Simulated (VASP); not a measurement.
# InP (Imm2) in VASP: a series of runs

The runs below take InP through single point, with r2SCAN.

Program: VASP 6.6.1. These are calculated values, not measurements. Logs are shortened: lines on timing, memory, paths and dates and some standing lists are left out, and cuts for length are marked.

### 1 The cell of the first run

Symmetry: Imm2, No. 44, orthorhombic system. The conventional cell has a = 4.103 Å, b = 4.186 Å, c = 5.861 Å, α = 90.00°, β = 90.00°, γ = 90.00°. Within 3.3 Å of In (site symmetry mm2) lie 4 P at 2.52 to 2.55 Å. Within 3.3 Å of P (site symmetry mm2) lie 4 In at 2.52 to 2.55 Å.

### 2 Single point, r2SCAN (strain -0.0200 x Voigt [0, 0, 0, 0, 0, 1])

Input file POSCAR:

```
InP
1.0
   -0.0293050000      2.9305000000      2.9305000000
    2.9305000000     -0.0293050000      2.9305000000
    2.9011950000      2.9011950000      0.0000000000
In P
1 1
Direct
    0.0000000000      0.0000000000      0.0000000000
    0.7500000000      0.7500000000      0.7500000000
```

Input file INCAR.step1:

```
SYSTEM = InP
  PREC = Accurate
  ENCUT = 520
  ISMEAR = 0
  SIGMA = 0.05
  LREAL = .False.
  LASPH = .True.
  NELM = 80
  NBANDS = 16
  GGA = PE
  ALGO = Normal
  EDIFF = 1E-4
  LWAVE = .True.
  LCHARG = .False.
```

Input file INCAR.step2:

```
SYSTEM = InP
  PREC = Accurate
  ENCUT = 520
  EDIFF = 1E-6
  ISMEAR = 0
  SIGMA = 0.05
  LREAL = .False.
  LASPH = .True.
  NELM = 80
  ALGO = Normal
  ISIF = 2
  LWAVE = .False.
  LCHARG = .False.
  METAGGA = R2SCAN
  LMIXTAU = .True.
  NBANDS = 16
  ISTART = 1
```

Input file KPOINTS:

```
regular mesh
0
Gamma
  8 8 8
  0 0 0
```

Potentials or basis: VASP PAW PBE potentials, release 64 (In_d, P).

Run with:

```bash
$ cat potpaw_PBE.64/In_d/POTCAR potpaw_PBE.64/P/POTCAR > POTCAR
$ cp INCAR.step1 INCAR
$ mpirun -np 1 vasp_std > vasp.out
$ cp INCAR.step2 INCAR
$ mpirun -np 1 vasp_std > vasp.out
```

OUTCAR:

```text
SYSTEM = InP
   PREC = Accurate
   ENCUT = 520
   EDIFF = 1E-6
   ISMEAR = 0
   LREAL = .False.
   LASPH = .True.
   NELM = 80
   ISIF = 2
   METAGGA = R2SCAN
   ISTART = 1

 ion  position               nearest neighbor table
   1  0.000  0.000  0.000-   2 2.52   2 2.52   2 2.55   2 2.55
   2  0.750  0.750  0.750-   1 2.52   1 2.52   1 2.55   1 2.55

  LATTYP: Found a body centered orthorhombic cell.
 ALAT       =     4.1029093161
 B/A-ratio  =     1.0202020202
 C/A-ratio  =     1.4284985479

  Lattice vectors:

 A1 = (   0.0293050000,  -2.9305000000,  -2.9305000000)
 A2 = (  -0.0293050000,   2.9305000000,  -2.9305000000)
 A3 = (   2.9305000000,  -0.0293050000,   2.9305000000)

Analysis of symmetry for initial positions (statically):
=====================================================================
 Subroutine PRICEL returns:
 Original cell was already a primitive cell.

 Routine SETGRP: Setting up the symmetry group for a
 body centered orthorhombic supercell.

 Subroutine GETGRP returns: Found  4 space group operations
 (whereof  4 operations were pure point group operations)
 out of a pool of  8 trial point group operations.

The static configuration has the point symmetry C_2v.

Analysis of symmetry for dynamics (positions and initial velocities):
=====================================================================
 Subroutine PRICEL returns:
 Original cell was already a primitive cell.

 Routine SETGRP: Setting up the symmetry group for a
 body centered orthorhombic supercell.

 Subroutine GETGRP returns: Found  4 space group operations
 (whereof  4 operations were pure point group operations)
 out of a pool of  8 trial point group operations.

The dynamic configuration has the point symmetry C_2v.

 Subroutine INISYM returns: Found  4 space group operations
 (whereof  4 operations are pure point group operations),
 and found     1 'primitive' translations

----------------------------------------------------------------------------------------

                                     Primitive cell

  volume of cell :      50.3282

  direct lattice vectors                    reciprocal lattice vectors
    -0.029305000  2.930500000  2.930500000    -0.168930048  0.168930048  0.170619348
     2.930500000 -0.029305000  2.930500000     0.168930048 -0.168930048  0.170619348
     2.901195000  2.901195000  0.000000000     0.172342776  0.172342776 -0.170619348

  length of vectors
     4.144456452  4.144456452  4.102909316     0.293573984  0.293573984  0.297514751

  position of ions in fractional coordinates (direct lattice)
     0.000000000  0.000000000  0.000000000
     0.750000000  0.750000000  0.750000000

  ion indices of the primitive-cell ions
   primitive index   ion index
                 1           1
                 2           2

----------------------------------------------------------------------------------------

 KPOINTS: regular mesh

Automatic generation of k-mesh.
 Grid dimensions read from file:
 generate k-points for:    8    8    8

 Generating k-lattice:

  Cartesian coordinates                     Fractional coordinates (reciprocal lattice)
    -0.021116256  0.021116256  0.021327419     0.125000000  0.000000000  0.000000000
     0.021116256 -0.021116256  0.021327419     0.000000000  0.125000000  0.000000000
     0.021542847  0.021542847 -0.021327419     0.000000000  0.000000000  0.125000000

  Length of vectors
     0.036696748  0.036696748  0.037189344

  Shift w.r.t. Gamma in fractional coordinates (k-lattice)
     0.000000000  0.000000000  0.000000000

 Subroutine IBZKPT returns following result:
 ===========================================

 Found     95 irreducible k-points:

 Following reciprocal coordinates:
            Coordinates               Weight
  0.000000  0.000000  0.000000      1.000000
  0.125000  0.000000  0.000000      4.000000
  0.250000  0.000000  0.000000      4.000000
  0.375000  0.000000  0.000000      4.000000
  0.500000  0.000000  0.000000      2.000000
  0.125000  0.125000  0.000000      2.000000
[... 16 lines left out ...]
  0.125000  0.000000  0.125000      4.000000
  0.250000  0.000000  0.125000      8.000000
 [... further k-points ...]
   k-points           NKPTS =     95   k-points in BZ     NKDIM =     95   number of bands    NBANDS=     16
   number of dos      NEDOS =    301   number of ions     NIONS =      2
   total plane-waves  NPLWV =  32768
   dimension x,y,z NGX =    32 NGY =   32 NGZ =   32
   dimension x,y,z NGXF=    64 NGYF=   64 NGZF=   64
   ions per type =               1   1
   NGX,Y,Z   is equivalent  to a cutoff of  12.84, 12.84, 12.97 a.u.
   NGXF,Y,Z  is equivalent  to a cutoff of  25.67, 25.67, 25.93 a.u.
 SYSTEM =  InP
   PREC   = accura    normal or accurate (medium, high low for compatibility)
   ISTART =      1    job   : 0-new  1-cont  2-samecut
   ICHARG =      0    charge: 1-file 2-atom 10-const
   ISPIN  =      1    spin polarized calculation?
   LNONCOLLINEAR =      F non collinear calculations
   LSORBIT =      F    spin-orbit coupling
   LASPH  =      T    aspherical Exc in radial PAW
   ENCUT  =  520.0 eV  38.22 Ry    6.18 a.u.   7.71  7.71  7.63*2*pi/ulx,y,z
   NELM   =     80;   NELMIN=  2; NELMDL=  0     # of ELM steps
   EDIFF  = 0.1E-05   stopping-criterion for ELM
   LREAL  =      F    real-space projection
   EDIFFG = 0.1E-04   stopping-criterion for IOM
   NSW    =      0    number of steps for IOM
   IBRION =     -1    ionic relax: 0-MD 1-quasi-New 2-CG
   NFREE  =      0    steps in history (QN), initial steepest desc. (CG)
   ISIF   =      2    stress and relaxation
   ISYM   =      2    0-nonsym 1-usesym 2-fastsym
   POTIM  = 0.5000    time-step for ionic-motion
   TEBEG  =    0.0;   TEEND  =   0.0 temperature during run
   PSTRESS=    0.0 pullay stress
   NELECT =      18.0000    total number of electrons
   NUPDOWN=      -1.0000    fix difference up-down
   EMIN   =  10.00;   EMAX   =-10.00  energy-range for DOS
   EFERMI =   0.00;   METHOD = LEGACY
   ISMEAR =     0;   SIGMA  =   0.05  broadening in eV -4-tet -1-fermi 0-gaus
   EFERMI_NEDOS =   21; number of points for ismear=-14 and -15
   IALGO  =     38    algorithm
   IMIX   =      4    mixing-type and parameters
     AMIX     =   0.40;   BMIX     =  1.00
     AMIX_MAG =   1.60;   BMIX_MAG =  1.00
  volume/ion in A,a.u.               =      25.16       169.82
  Fermi-wavevector in a.u.,A,eV,Ry     =   1.162060  2.195974 18.373071  1.350383
  Thomas-Fermi vector in A             =   2.298625
   LORBIT       =      0    0 simple, 1 ext, 2 COOP (PROOUT), +10 PAW based schemes
   METAGGA = R2SCAN    functional components
   LHFCALC =     F    Hartree Fock is set to
   AEXX    =    0.0000 exact exchange contribution
   IVDW    =     0    specifies the selected vdW correction
   LEPSILON=     F    determine dielectric tensor
   LRPA    =     F    only Hartree local field effects (RPA)
 non-spin polarized calculation
 Gauss-broadening in eV      SIGMA  =   0.05
  energy-cutoff  :      520.00
  volume of cell :       50.33
 maximum number of plane-waves:      1371
   NGX = 15   NGY = 15   NGZ = 15

 number of electron      18.0000003 magnetization

 Free energy of the ion-electron system (eV)
  ---------------------------------------------------
  ext. energy  EPLUGINS =         0.00000000
  ---------------------------------------------------
  free energy    TOTEN  =       -32.28689947 eV

  energy without entropy =      -32.28689947  energy(sigma->0) =      -32.28689947

 E-fermi :   5.3379     XC(G=0):  -9.8821

 val. band max:        5.0449994942   @ k =   0.0000   0.0000   0.0000
 cond. band min:       6.1761429189   @ k =   0.0000   0.0000   0.0000
 fundamental gap:      1.1311434248
 Fermi energy:         5.3378976750

 k-point     1 :       0.0000    0.0000    0.0000
  band No.  band energies     occupation
      1      -9.6486      2.00000
      2      -9.6433      2.00000
      3      -9.6366      2.00000
      4      -9.4631      2.00000
      5      -9.4629      2.00000
      6      -6.9883      2.00000
[... 8 lines left out ...]
     15      14.9364      0.00000
     16      14.9395      0.00000

 k-point     2 :       0.1250    0.0000    0.0000
  band No.  band energies     occupation
      1      -9.6613      2.00000
      2      -9.6407      2.00000
      3      -9.6324      2.00000
      4      -9.4631      2.00000
      5      -9.4625      2.00000
      6      -6.8032      2.00000
[... 8 lines left out ...]
     15      14.3385      0.00000
     16      14.9408      0.00000

 k-point     3 :       0.2500    0.0000    0.0000
  band No.  band energies     occupation
      1      -9.7091      2.00000
      2      -9.6235      2.00000
      3      -9.6165      2.00000
      4      -9.4609      2.00000
      5      -9.4594      2.00000
      6      -6.2893      2.00000
[... 8 lines left out ...]
     15      14.1599      0.00000
     16      14.7090      0.00000

 k-point     4 :       0.3750    0.0000    0.0000
  band No.  band energies     occupation
      1      -9.7533      2.00000
      2      -9.6096      2.00000
      3      -9.6036      2.00000
      4      -9.4552      2.00000
      5      -9.4528      2.00000
      6      -5.6094      2.00000
[... 8 lines left out ...]
     15      14.9927      0.00000
     16      15.1597      0.00000
[... 324 lines left out ...]
 k-point    22 :       0.0000    0.0000    0.1250
  band No.  band energies     occupation
      1      -9.6702      2.00000
      2      -9.6354      2.00000
      3      -9.6283      2.00000
      4      -9.4631      2.00000
      5      -9.4629      2.00000
      6      -6.7959      2.00000
[... 8 lines left out ...]
     15      14.2769      0.00000
     16      14.9508      0.00000

 k-point    23 :       0.1250    0.0000    0.1250
  band No.  band energies     occupation
      1      -9.6814      2.00000
      2      -9.6269      2.00000
      3      -9.6255      2.00000
      4      -9.4693      2.00000
      5      -9.4575      2.00000
      6      -6.7373      2.00000
[... 8 lines left out ...]
     15      15.0861      0.00000
     16      15.3779      0.00000

 k-point    24 :       0.2500    0.0000    0.1250
  band No.  band energies     occupation
      1      -9.7171      2.00000
      2      -9.6151      2.00000
      3      -9.6087      2.00000
      4      -9.4734      2.00000
      5      -9.4524      2.00000
      6      -6.3349      2.00000
[... 8 lines left out ...]
     15      14.9976      0.00000
     16      16.0673      0.00000

 [... further k-points ...]
[... 5 lines left out ...]
  --------------------------------------------------------------------------------------
  -------------------------------------------------------------------------------------
  Total        0.5039194      0.5039194      0.5003019      0.4706402      0.0000000     -0.0000000
  in kB       16.0420534     16.0420534     15.9268907     14.9826225      0.0000000     -0.0000000
  external PRESSURE =      16.0036659 kB  Pullay stress =       0.0000000 kB

 VOLUME and BASIS-vectors are now :
 -----------------------------------------------------------------------------
  energy-cutoff  :      520.00
  volume of cell :       50.33
      direct lattice vectors                 reciprocal lattice vectors
    -0.029305000  2.930500000  2.930500000    -0.168930048  0.168930048  0.170619348
     2.930500000 -0.029305000  2.930500000     0.168930048 -0.168930048  0.170619348
     2.901195000  2.901195000  0.000000000     0.172342776  0.172342776 -0.170619348

 POSITION                                       TOTAL-FORCE (eV/Angst)
 -----------------------------------------------------------------------------------
      0.00000      0.00000      0.00000         0.000000      0.000000      0.170273
      4.35179      4.35179      4.39575         0.000000      0.000000     -0.170273
 -----------------------------------------------------------------------------------
    total drift:                                0.000005      0.000005      0.000049

  FREE ENERGIE OF THE ION-ELECTRON SYSTEM (eV)
  ---------------------------------------------------
  free  energy   TOTEN  =       -32.2868994693 eV

  energy  without entropy=      -32.2868994693  energy(sigma->0) =      -32.28689947
```

Run time: 2.3 min. Hardware: 1 thread of Intel Xeon Platinum 8259CL at 2.50GHz (Skylake/Cascade Lake), shared host; peak memory 0.23 GiB.

Results:

```yaml
Free_energy: -32.2869 eV
Pressure: 1.6 GPa
Largest_force: 0.170 eV/Å
Band_gap_on_the_k_mesh: 1.13 eV, direct
```

Forces on the atoms (eV/Å):
```
In   0.000  0.000  0.170
P    0.000  0.000 -0.170
```

Caveat: the cell differs from its parent crystal (strain -0.0200 x Voigt [0, 0, 0, 0, 0, 1]); the PAW data sets were made with another functional, which shifts forces and pressure a little; spin-orbit coupling is left out, which moves the levels of the heavy elements.

### 3 Single point, r2SCAN (strain +0.0150 x Voigt [0, 0, 0, 0, 0, 1])

Input file POSCAR:

```
InP
1.0
    0.0219787500      2.9305000000      2.9305000000
    2.9305000000      0.0219787500      2.9305000000
    2.9524787500      2.9524787500      0.0000000000
In P
1 1
Direct
    0.0000000000      0.0000000000      0.0000000000
    0.7500000000      0.7500000000      0.7500000000
```

Input file INCAR.step1:

```
SYSTEM = InP
  PREC = Accurate
  ENCUT = 520
  ISMEAR = 0
  SIGMA = 0.05
  LREAL = .FALSE.
  LASPH = .TRUE.
  NELM = 60
  NBANDS = 16
  GGA = PE
  ALGO = Normal
  EDIFF = 1E-4
  LWAVE = .TRUE.
  LCHARG = .FALSE.
```

Input file INCAR.step2:

```
SYSTEM = InP
  PREC = Accurate
  ENCUT = 520
  EDIFF = 1E-7
  ISMEAR = 0
  SIGMA = 0.05
  LREAL = .FALSE.
  LASPH = .TRUE.
  NELM = 60
  ALGO = Normal
  ISIF = 2
  LWAVE = .FALSE.
  LCHARG = .TRUE.
  METAGGA = R2SCAN
  LMIXTAU = .TRUE.
  LELF = .TRUE.
  LVHAR = .TRUE.
  NBANDS = 16
  ISTART = 1
```

Input file KPOINTS:

```
Automatic mesh
0
G
  8 8 8
  0 0 0
```

Potentials or basis: VASP PAW PBE potentials, release 64 (In_d, P).

Run with:

```bash
$ cat potpaw_PBE.64/In_d/POTCAR potpaw_PBE.64/P/POTCAR > POTCAR
$ cp INCAR.step1 INCAR
$ mpirun -np 1 vasp_std > vasp.out
$ cp INCAR.step2 INCAR
$ mpirun -np 1 vasp_std > vasp.out
```

Run time: 2.5 min. Hardware: 1 thread of Intel Xeon Platinum 8259CL at 2.50GHz (Skylake/Cascade Lake), shared host; peak memory 0.23 GiB.

It converged, with:

```yaml
Free_energy: -32.2890 eV
Pressure: 1.6 GPa
Largest_force: 0.128 eV/Å
Band_gap_on_the_k_mesh: 1.14 eV, direct
```

Forces in eV/Å, atoms in the order of the input:
```
In   0.000  0.000 -0.128
P    0.000  0.000  0.128
```

Stress tensor (GPa, compression positive):
```
 1.60 -1.12  0.00
-1.12  1.60  0.00
 0.00  0.00  1.60
```

Levels at points of the mesh, in eV from the valence-band top:
| k point | band 5 | band 6 | band 7 | band 8 | band 9 | band 10 | band 11 | band 12 | band 13 | band 14 |
| --- | --- | --- | --- | --- | --- | --- | --- | --- | --- | --- |
| (0.00, 0.00, 0.00) | -14.50 | -12.02 | -0.05 | -0.03 | 0.00 | 1.14 | 4.32 | 4.42 | 4.52 | 9.10 |
| (0.50, 0.00, 0.00) | -14.49 | -10.18 | -5.91 | -1.06 | -1.06 | 1.79 | 5.06 | 5.16 | 7.52 | 10.08 |
| (0.50, 0.50, 0.00) | -14.46 | -9.54 | -5.90 | -2.50 | -2.37 | 1.97 | 2.54 | 9.86 | 10.29 | 10.30 |
| (0.00, 0.00, 0.50) | -14.49 | -10.25 | -5.90 | -1.00 | -1.00 | 1.90 | 5.12 | 5.22 | 7.53 | 10.06 |
| (0.50, 0.00, 0.50) | -14.46 | -9.54 | -5.90 | -2.43 | -2.43 | 1.98 | 2.53 | 9.82 | 10.28 | 10.34 |

Caveat: the cell differs from its parent crystal (strain +0.0150 x Voigt [0, 0, 0, 0, 0, 1]); the PAW data sets were made with another functional, which shifts forces and pressure a little; spin-orbit coupling is left out, which moves the levels of the heavy elements.
